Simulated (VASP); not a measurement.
# Hg4PdBr7 (a cell with a defect) in VASP: single point with BLYP

Aim: the single point of Hg4PdBr7 (a cell with a defect) with BLYP.

Program: VASP 6.6.1. These are calculated values, not measurements. Logs are shortened: lines on timing, memory, paths and dates and some standing lists are left out, and cuts for length are marked.

### Step 1. The cell of the first run

The cell holds a defect, 12 atoms: a = 6.722 Å, b = 6.909 Å, c = 10.087 Å, α = 71.45°, β = 72.51°, γ = 61.24°.

### Step 2. Single point, BLYP

Input file INCAR:

```
SYSTEM = Hg4PdBr7
PREC     = Accurate       ! precision mode
ENCUT    = 400            ! plane-wave cutoff, eV
EDIFF    = 1E-6           ! SCF threshold, eV
ISMEAR   = -1             ! smearing method
SIGMA    = 0.1            ! smearing width, eV
LREAL    = .False.        ! projectors in reciprocal space
LASPH    = .True.         ! aspherical terms in the spheres
NELM     = 120            ! most SCF steps
ALGO     = Normal         ! electronic algorithm
ISIF     = 2              ! what is computed and relaxed
LWAVE    = .False.        ! write WAVECAR
LCHARG   = .True.         ! write CHGCAR
GGA      = B5             ! functional
ALDAX    = 1.0          
AGGAX    = 1.0          
AGGAC    = 1.0          
ALDAC    = 0.0          
LELF     = .True.         ! ELF
LVHAR    = .True.       
NBANDS   = 66             ! bands
NELECT   = 108.0        
GGA_COMPAT= .False.
```

Input file KPOINTS:

```
Automatic mesh
0
Gamma
  3 3 2
  0.5 0 0.5
```

Input file POSCAR:

```
Hg4PdBr7
1.0
    5.8097110000      3.3808300000     -0.0471450000
    5.9184390000     -3.5624070000     -0.1024320000
    3.5056550000     -0.1276130000     -9.4570750000
Br Pd Hg
7 1 4
Direct
    0.9470940000      0.8989610000      0.6999140000
    0.0618750000      0.1060570000      0.2994310000
    0.3142980000      0.3534600000      0.5165640000
    0.6934180000      0.6893450000      0.4935560000
    0.9051450000      0.3253430000      0.8819480000
    0.6371180000      0.0619950000      0.1373140000
    0.3574440000      0.9019320000      0.8883930000
    0.9971760000      0.9934670000      0.0304970000
    0.1473910000      0.1027930000      0.6357190000
    0.8663290000      0.9006700000      0.3715450000
    0.3476920000      0.4388660000      0.8289770000
    0.5855750000      0.5983610000      0.1648190000
```

Potentials or basis: VASP PAW PBE potentials, release 64 (Br, Pd, Hg).

Started as:

```console
$ cat potpaw_PBE.64/Br/POTCAR potpaw_PBE.64/Pd/POTCAR potpaw_PBE.64/Hg/POTCAR > POTCAR
$ mpirun -np 1 vasp_std > vasp.out
```

OUTCAR:

```text
SYSTEM = Hg4PdBr7
   PREC = Accurate
   ENCUT = 400
   EDIFF = 1E-6
   ISMEAR = -1
   LREAL = .False.
   LASPH = .True.
   NELM = 120
   ISIF = 2
   GGA = B5
   NELECT = 108.0

 ion  position               nearest neighbor table
   1  0.947  0.899  0.700-   9 2.22  11 3.21
   2  0.062  0.106  0.299-  10 2.20
   3  0.314  0.353  0.517-   9 2.33
   4  0.693  0.689  0.494-  10 2.15
   5  0.905  0.325  0.882-   8 2.21   9 2.96  11 3.28
   6  0.637  0.062  0.137-   8 2.21  10 2.84  12 3.30
   7  0.357  0.902  0.888-   8 2.31   9 2.91  12 3.21
   8  0.997  0.993  0.030-   5 2.21   6 2.21   7 2.31  10 3.22
   9  0.147  0.103  0.636-   1 2.22   3 2.33   7 2.91   5 2.96
  10  0.866  0.901  0.372-   4 2.15   2 2.20   6 2.84   8 3.22
  11  0.348  0.439  0.829-   1 3.21   5 3.28
  12  0.586  0.598  0.165-   7 3.21   6 3.30

  LATTYP: Found a triclinic cell.
 ALAT       =     6.7219770933
 B/A-ratio  =     1.0277674279
 C/A-ratio  =     1.5328261290
 COS(alpha) =     0.0024448650
 COS(beta)  =     0.3581210328
 COS(gamma) =     0.4811698299

  Lattice vectors:

 A1 = (  -5.8097110000,  -3.3808300000,   0.0471450000)
 A2 = (  -5.9184390000,   3.5624070000,   0.1024320000)
 A3 = (  -2.3040560000,  -3.5084430000,  -9.4099300000)

Analysis of symmetry for initial positions (statically):
=====================================================================
 Subroutine PRICEL returns:
 Original cell was already a primitive cell.

 Routine SETGRP: Setting up the symmetry group for a
 triclinic supercell.

 Subroutine GETGRP returns: Found  1 space group operations
 (whereof  1 operations were pure point group operations)
 out of a pool of  2 trial point group operations.

The static configuration has the point symmetry C_1 .

Analysis of symmetry for dynamics (positions and initial velocities):
=====================================================================
 Subroutine PRICEL returns:
 Original cell was already a primitive cell.

 Routine SETGRP: Setting up the symmetry group for a
 triclinic supercell.

 Subroutine GETGRP returns: Found  1 space group operations
 (whereof  1 operations were pure point group operations)
 out of a pool of  2 trial point group operations.

The dynamic configuration has the point symmetry C_1 .

 Subroutine INISYM returns: Found  1 space group operations
 (whereof  1 operations are pure point group operations),
 and found     1 'primitive' translations

----------------------------------------------------------------------------------------

                                     Primitive cell

  volume of cell :     383.1146

  direct lattice vectors                    reciprocal lattice vectors
     5.809711000  3.380830000 -0.047145000     0.087902888  0.145157695  0.030626086
     5.918439000 -3.562407000 -0.102432000     0.083470534 -0.142979674  0.032871153
     3.505655000 -0.127613000 -9.457075000    -0.001342300  0.000825016 -0.106249652

  length of vectors
     6.721977093  6.908629107 10.086732356     0.172440225  0.168792861  0.106261333

  position of ions in fractional coordinates (direct lattice)
     0.947094000  0.898961000  0.699914000
     0.061875000  0.106057000  0.299431000
     0.314298000  0.353460000  0.516564000
     0.693418000  0.689345000  0.493556000
     0.905145000  0.325343000  0.881948000
     0.637118000  0.061995000  0.137314000
     0.357444000  0.901932000  0.888393000
     0.997176000  0.993467000  0.030497000
     0.147391000  0.102793000  0.635719000
     0.866329000  0.900670000  0.371545000
     0.347692000  0.438866000  0.828977000
     0.585575000  0.598361000  0.164819000

  ion indices of the primitive-cell ions
   primitive index   ion index
                 1           1
                 2           2
                 3           3
                 4           4
                 5           5
                 6           6
                 7           7
                 8           8
                 9           9
                10          10
                11          11
                12          12

----------------------------------------------------------------------------------------

 KPOINTS: Automatic mesh

Automatic generation of k-mesh.
 Grid dimensions read from file:
 generate k-points for:    3    3    2

 Generating k-lattice:

  Cartesian coordinates                     Fractional coordinates (reciprocal lattice)
     0.029300963  0.048385898  0.010208695     0.333333333  0.000000000 -0.000000000
     0.027823511 -0.047659891  0.010957051    -0.000000000  0.333333333  0.000000000
    -0.000671150  0.000412508 -0.053124826     0.000000000  0.000000000  0.500000000

  Length of vectors
     0.057480075  0.056264287  0.053130667

  Shift w.r.t. Gamma in fractional coordinates (k-lattice)
     0.500000000  0.000000000  0.500000000

 Subroutine IBZKPT returns following result:
 ===========================================

 Found      9 irreducible k-points:

 Following reciprocal coordinates:
            Coordinates               Weight
  0.166667 -0.000000  0.250000      2.000000
  0.500000 -0.000000  0.250000      2.000000
 -0.166667  0.000000  0.250000      2.000000
  0.166667  0.333333  0.250000      2.000000
  0.500000  0.333333  0.250000      2.000000
 -0.166667  0.333333  0.250000      2.000000
  0.166667 -0.333333  0.250000      2.000000
  0.500000 -0.333333  0.250000      2.000000
 -0.166667 -0.333333  0.250000      2.000000
   k-points           NKPTS =      9   k-points in BZ     NKDIM =      9   number of bands    NBANDS=     66
   number of dos      NEDOS =    301   number of ions     NIONS =     12
   total plane-waves  NPLWV = 161280
   dimension x,y,z NGX =    48 NGY =   48 NGZ =   70
   dimension x,y,z NGXF=    96 NGYF=   96 NGZF=  140
   ions per type =               7   1   4
   NGX,Y,Z   is equivalent  to a cutoff of  11.87, 11.55, 11.54 a.u.
   NGXF,Y,Z  is equivalent  to a cutoff of  23.74, 23.10, 23.07 a.u.
 SYSTEM =  Hg4PdBr7
   PREC   = accura    normal or accurate (medium, high low for compatibility)
   ISTART =      0    job   : 0-new  1-cont  2-samecut
   ICHARG =      2    charge: 1-file 2-atom 10-const
   ISPIN  =      1    spin polarized calculation?
   LNONCOLLINEAR =      F non collinear calculations
   LSORBIT =      F    spin-orbit coupling
   LASPH  =      T    aspherical Exc in radial PAW
   ENCUT  =  400.0 eV  29.40 Ry    5.42 a.u.  10.96 11.27 16.45*2*pi/ulx,y,z
   NELM   =    120;   NELMIN=  2; NELMDL= -5     # of ELM steps
   EDIFF  = 0.1E-05   stopping-criterion for ELM
   LREAL  =      F    real-space projection
   EDIFFG = 0.1E-04   stopping-criterion for IOM
   NSW    =      0    number of steps for IOM
   IBRION =     -1    ionic relax: 0-MD 1-quasi-New 2-CG
   NFREE  =      0    steps in history (QN), initial steepest desc. (CG)
   ISIF   =      2    stress and relaxation
   ISYM   =      2    0-nonsym 1-usesym 2-fastsym
   POTIM  = 0.5000    time-step for ionic-motion
   TEBEG  =    0.0;   TEEND  =   0.0 temperature during run
   PSTRESS=    0.0 pullay stress
   NELECT =     108.0000    total number of electrons
   NUPDOWN=      -1.0000    fix difference up-down
   EMIN   =  10.00;   EMAX   =-10.00  energy-range for DOS
   EFERMI =   0.00;   METHOD = LEGACY
   ISMEAR =    -1;   SIGMA  =   0.10  broadening in eV -4-tet -1-fermi 0-gaus
   EFERMI_NEDOS =   21; number of points for ismear=-14 and -15
   IALGO  =     38    algorithm
   IMIX   =      4    mixing-type and parameters
     AMIX     =   0.40;   BMIX     =  1.00
     AMIX_MAG =   1.60;   BMIX_MAG =  1.00
  volume/ion in A,a.u.               =      31.93       215.45
  Fermi-wavevector in a.u.,A,eV,Ry     =   1.073429  2.028486 15.677301  1.152249
  Thomas-Fermi vector in A             =   2.209228
   LORBIT       =      0    0 simple, 1 ext, 2 COOP (PROOUT), +10 PAW based schemes
   GGA     = B5    functional components
   LHFCALC =     F    Hartree Fock is set to
   AEXX    =    0.0000 exact exchange contribution
   IVDW    =     0    specifies the selected vdW correction
   LEPSILON=     F    determine dielectric tensor
   LRPA    =     F    only Hartree local field effects (RPA)
 non-spin polarized calculation
  energy-cutoff  :      400.00
  volume of cell :      383.11
 maximum number of plane-waves:      6978
 NGX is ok and might be reduce to    48
   NGX = 21   NGY = 23   NGZ = 33

 number of electron     108.0000007 magnetization

 Free energy of the ion-electron system (eV)
  ---------------------------------------------------
  ext. energy  EPLUGINS =         0.00000000
  ---------------------------------------------------
  free energy    TOTEN  =       -10.19531668 eV

  energy without entropy =      -10.10854886  energy(sigma->0) =      -10.15193277

 E-fermi :   1.5263     XC(G=0):  -7.9698

 val. band max:        1.4189921254   @ k =   0.5000  -0.3333   0.2500
 cond. band min:       1.6090277693   @ k =   0.5000  -0.0000   0.2500
 fundamental gap:      0.1900356439
 Fermi energy:         1.5263132474

 k-point     1 :       0.1667   -0.0000    0.2500
  band No.  band energies     occupation
      1     -15.0576      2.00000
      2     -14.4699      2.00000
      3     -14.2006      2.00000
      4     -14.0990      2.00000
      5     -13.7604      2.00000
      6     -13.6812      2.00000
[... 58 lines left out ...]
     65       7.0964      0.00000
     66       7.3161      0.00000

 k-point     2 :       0.5000   -0.0000    0.2500
  band No.  band energies     occupation
      1     -15.0333      2.00000
      2     -14.4531      2.00000
      3     -14.1781      2.00000
      4     -14.1141      2.00000
      5     -13.7658      2.00000
      6     -13.6990      2.00000
[... 472 lines left out ...]
     65       6.8037      0.00000
     66       7.1289      0.00000

 k-point     9 :      -0.1667   -0.3333    0.2500
  band No.  band energies     occupation
      1     -15.0394      2.00000
      2     -14.4496      2.00000
      3     -14.2185      2.00000
      4     -14.1033      2.00000
      5     -13.7676      2.00000
      6     -13.7026      2.00000
[... 58 lines left out ...]
     65       6.8560      0.00000
     66       7.1735      0.00000

------------------------ aborting loop because EDIFF is reached ----------------------------------------

  FORCE on cell =-STRESS in cart. coord.  units (eV):
  Direction    XX          YY          ZZ          XY          YZ          ZX
  --------------------------------------------------------------------------------------
  -------------------------------------------------------------------------------------
  Total       60.8341937     28.0618504     34.3374462      0.7274598     -2.0022174     19.4310380
  in kB      254.4073488    117.3540822    143.5984949      3.0422220     -8.3732321     81.2602020
  external PRESSURE =     171.7866420 kB  Pullay stress =       0.0000000 kB

 VOLUME and BASIS-vectors are now :
 -----------------------------------------------------------------------------
  energy-cutoff  :      400.00
  volume of cell :      383.11
      direct lattice vectors                 reciprocal lattice vectors
     5.809711000  3.380830000 -0.047145000     0.087902888  0.145157695  0.030626086
     5.918439000 -3.562407000 -0.102432000     0.083470534 -0.142979674  0.032871153
     3.505655000 -0.127613000 -9.457075000    -0.001342300  0.000825016 -0.106249652

 POSITION                                       TOTAL-FORCE (eV/Angst)
 -----------------------------------------------------------------------------------
     13.27645     -0.08982     -6.75587        -5.203829     -0.246575     -1.254070
      2.03687     -0.20684     -2.84552         5.933829     -0.085913      1.795070
      5.72881     -0.26250     -4.93621         2.417562     -0.059847      1.554792
      9.83864     -0.17438     -4.77090        -6.784706      0.561437     -4.084645
     10.27596      1.78859     -8.41665         1.484822     -3.400384      1.670161
      4.54976      1.91561     -1.33498        -2.638758     -2.880698     -1.158945
     10.52908     -2.11796     -8.51084         1.172041      2.392994      0.661508
     11.77999     -0.17174     -0.43719        -0.052760      3.174461     -0.762705
      3.69328      0.05099     -6.02952         2.429884      0.093480      1.012748
     11.66619     -0.32706     -3.64683         1.192709     -0.059743      1.143821
      7.52350     -0.49372     -7.90104         0.201094      0.445679     -0.224302
      7.52118     -0.17291     -1.64760        -0.151890      0.065109     -0.353431
 -----------------------------------------------------------------------------------
    total drift:                               -0.000331      0.000109     -0.000638

  FREE ENERGIE OF THE ION-ELECTRON SYSTEM (eV)
  ---------------------------------------------------
  free  energy   TOTEN  =       -10.1953166834 eV

  energy  without entropy=      -10.1085488570  energy(sigma->0) =      -10.15193277
```

Run time: 5.4 min. Hardware: 1 thread of Intel Xeon 8481C, shared host; peak memory 0.47 GiB.

What came out:

```
Free energy   : -10.1953 eV
Largest force : 7.939 eV/Å
```

Forces on the atoms (eV/Å):
```
Br  -5.204 -0.247 -1.254
Br   5.934 -0.086  1.795
Br   2.418 -0.060  1.555
Br  -6.785  0.561 -4.085
Br   1.485 -3.400  1.670
Br  -2.639 -2.881 -1.159
Br   1.172  2.393  0.662
Pd  -0.053  3.174 -0.763
Hg   2.430  0.093  1.013
Hg   1.193 -0.060  1.144
Hg   0.201  0.446 -0.224
Hg  -0.152  0.065 -0.353
```

Levels at points of the mesh, in eV from the Fermi level:
```
           k point  band 50  band 51  band 52  band 53  band 54  band 55  band 56  band 57  band 58  band 59
(0.17, 0.00, 0.25)    -1.44    -1.29    -1.19    -0.99    -0.79     0.39     2.30     3.06     3.54     4.08
```

Caveat: the cell carries a net charge on a neutralising background, which shifts energy and pressure; the cell is charged against a uniform background, so pressure and absolute levels hang on convention; the PAW data sets were made with another functional, which shifts forces and pressure a little; spin-orbit coupling is left out, which moves the levels of the heavy elements.
